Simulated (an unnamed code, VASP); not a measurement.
# Cs3Bi: VASP beside the unnamed code

```
Cs Bi
1.0
     0.00000    4.69659    4.69659
     4.69659    0.00000    4.69659
     4.69659    4.69659    0.00000
Cs Bi
3 1
Cartesian
  2.3483 2.3483 2.3483
  7.0449 7.0449 7.0449
  4.6966 4.6966 4.6966
  0.0000 0.0000 0.0000
```

Alike in both runs: task relaxation of cell and atoms; functional BLYP; dispersion D3(BJ); k mesh 4 × 4 × 4; occupations fermi-dirac, width 0.1 eV; no spin polarisation.

|  | VASP | unnamed code |
| --- | --- | --- |
| version | VASP 6.6.1 | unnamed code |
| potentials or method | VASP PAW PBE potentials, release 64 (Cs_sv, Bi_d), cutoff 500 eV | plane waves, PAW |
| valence electrons in the cell | 42 | 42 |

VASP gave:

```
relaxed volume (Å³/atom)                                                      : 50.03
relaxed length of the cell vector where the two differ most in proportion (Å) : 6.565
```

Q: Which values does the unnamed code return?

A: Relaxed volume (Å³/atom): 49.72; relaxed length of the cell vector where the two differ most in proportion (Å): 6.552.

VASP's potentials were made for PBE, not for BLYP.

Neither program's run includes spin-orbit coupling.
